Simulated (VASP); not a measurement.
# Ba: single point with RPBE+D3(BJ)

Crystal: Ba.

```
CELL_PARAMETERS angstrom
-2.48968 2.48968 2.48968
2.48968 -2.48968 2.48968
2.48968 2.48968 -2.48968
ATOMIC_POSITIONS crystal
Ba 0.00000 0.00000 0.00000
```

* Program: VASP 6.6.1
* Task: single point
* Functional: RPBE
* Dispersion: D3(BJ)
* Potentials or basis: VASP PAW PBE potentials, release 64 (Ba_sv)
* Cutoff: 520 eV
* k mesh: 6 × 6 × 6
* Occupations: fermi-dirac, width 0.1 eV
* Spin: non-collinear spin, typed start
* Starting moments: [[0.354, 0.354, 0.0]] μB
* Dipole correction: no
* Further INCAR settings: ALGO = Normal; EDIFF = 1e-07; NBANDS = 21

| Property | Result |
| --- | --- |
| Pressure | -5.7 GPa |
| Band gap on the k mesh | zero (bands 10 and 11 overlap by 0.71 eV) |
| Net moment | 0.00 μB per cell |
| Valence electrons inside the program's atomic spheres | Ba 7.92 |
| Dispersion energy per atom | -1.335 eV |

Levels at points of the mesh, in eV from the Fermi level:
```
           k point  band 7  band 8  band 9  band 10  band 11  band 12  band 13  band 14
(0.00, 0.00, 0.00)  -13.87  -13.87   -2.77    -2.77     1.86     1.86     1.86     1.86
(0.50, 0.00, 0.00)  -13.87  -13.87   -0.92    -0.92     0.69     0.69     1.25     1.25
(0.00, 0.50, 0.00)  -13.87  -13.87   -0.92    -0.92     0.69     0.69     1.25     1.25
(0.00, 0.00, 0.50)  -13.87  -13.87   -0.92    -0.92     0.69     0.69     1.25     1.25
(0.50, 0.50, 0.00)  -13.87  -13.87   -0.92    -0.92     0.69     0.69     1.25     1.25
(0.50, 0.50, 0.50)  -14.20  -14.20   -0.61    -0.61    -0.61    -0.61     4.44     4.44
```

Moments on the atoms (μB; x, y, z):
```
Ba  0.00 0.00 0.00
```

Run time: 77 s on 1 thread of AMD EPYC 9R45 96-Core Processor (Zen 5) (shared host), peak memory 0.35 GiB.

Caveat: the cell stands under tension; the dispersion term is far too large for a dense solid, which distorts pressure and volume; the PAW data sets were made with another functional, which shifts forces and pressure a little; spin-orbit coupling is left out, which moves the levels of the heavy elements.
